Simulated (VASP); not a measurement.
NaI:

```
Na I
1.0
     5.00856    0.00000    0.00000
    -2.50428    4.33754    0.00000
     0.00000    0.00000    6.26037
Na I
2 2
Direct
  0.33333 0.66667 0.25000
  0.66667 0.33333 0.75000
  0.66667 0.33333 0.25000
  0.33333 0.66667 0.75000
```

| Property | Result |
| --- | --- |
| Program | VASP 6.6.1 |
| Task | relaxation of cell and atoms |
| Functional | PBE |
| Potentials or basis | VASP PAW PBE potentials, release 64 (Na_pv, I) |
| Cutoff | 600 eV |
| k mesh | 6 × 6 × 4 |
| Occupations | fermi-dirac, width 0.02 eV |
| Spin | no spin polarisation |

At the start: pressure 4.4 GPa; volume 34.00 Å³/atom.

Question: How do energy, volume and symmetry change on relaxing?

Answer: Over 7 steps the energy falls by 96.6 meV/atom and the volume is 42.29 Å³/atom (+24.4 %); space group P6_3/mmc (No. 194, to 0.1 Å) before and after.

Step by step:
```csv
step,energy change (eV),largest force (eV/Å),pressure (GPa),volume (Å³)
1,0.0000,0.0000,4.38,136.01
2,-0.3289,0.0000,1.29,155.10
3,-0.3807,0.0000,0.28,165.53
4,-0.3845,0.0000,0.01,169.06
5,-0.3845,0.0000,-0.04,169.77
6,-0.3853,0.0000,-0.03,169.62
7,-0.3865,0.0000,0.01,169.14
```

Final structure:
```xyz
4
Lattice="5.4696 0.0000 0.0000 -2.7348 4.7368 0.0000 0.0000 0.0000 6.5285" Properties=species:S:1:pos:R:3 pbc="T T T"
Na    0.0000    3.1579    1.6321
Na    2.7348    1.5789    4.8964
I     2.7348    1.5789    1.6321
I     0.0000    3.1579    4.8964
```

Caveat: the volume moved by over 15 % at a fixed basis, so the end points are rough.

Timing: the PBE cell relaxation behind this (4 atoms in its input) took 9 min on one MPI rank of Intel Xeon 8259CL. Launch command: `mpirun -np 1 vasp_std > vasp.out`. The host was shared with other jobs, which can slow a run.
